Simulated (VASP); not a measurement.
Wanted: the native input for a VASP 6.6.1 run.

```yaml
Task: single point
Functional: PBEsol
Potentials_or_basis: VASP PAW PBE potentials, release 64 (B, N)
Cutoff: 520 eV
k_mesh: 6 × 6 × 10
Occupations: gaussian, width 0.05 eV
Spin: no spin polarisation
Dipole_correction: no
Further_INCAR_settings: ALGO = Normal; EDIFF = 1e-06; NBANDS = 26
```

The structure of BN lies in POSCAR:

```
BN
1.0
    4.3982250342      0.0000000000      0.0000000000
    0.0000000000      4.3982250342      0.0000000000
    0.0000000000      0.0000000000      2.3096000000
B N
4 4
Direct
    0.1741337327      0.8258662673      0.5000000000
    0.3258662673      0.3258662673      0.0000000000
    0.6741337327      0.6741337327      0.0000000000
    0.8258662673      0.1741337327      0.5000000000
    0.8123909516      0.8123909516      0.5000000000
    0.3123909516      0.6876090484      0.0000000000
    0.6876090484      0.3123909516      0.0000000000
    0.1876090484      0.1876090484      0.5000000000
```

One way to write it, as run:

INCAR

```
ALGO = Normal ; EDIFF = 1E-6
ENCUT = 520 ; GGA = PS
ISIF = 2 ; ISMEAR = 0
LASPH = T ; LCHARG = F
LREAL = F ; LWAVE = F
NBANDS = 26 ; NELM = 80
PREC = Accurate ; SIGMA = 0.05
```

KPOINTS

```
k-points
0
Gamma
  6 6 10
```

Potentials or basis: VASP PAW PBE potentials, release 64 (B, N).

Launch:

```sh
$ cat potpaw_PBE.64/B/POTCAR potpaw_PBE.64/N/POTCAR > POTCAR
$ mpirun -np 1 vasp_std > vasp.out
```

It gave:

```yaml
Pressure: 49.4 GPa
Largest_force: 1.221 eV/Å
Band_gap_on_the_k_mesh: 4.23 eV (least direct gap 5.78 eV)
```

Caveat: the stress differs along the axes, from 12 to 124 GPa; the PAW data sets were made with another functional, which shifts forces and pressure a little.

Wall time 85 s on 1 thread of Intel(R) Xeon(R) Platinum 8375C CPU @ 2.90GHz (Ice Lake), with other jobs on the host, peak memory 0.18 GiB.
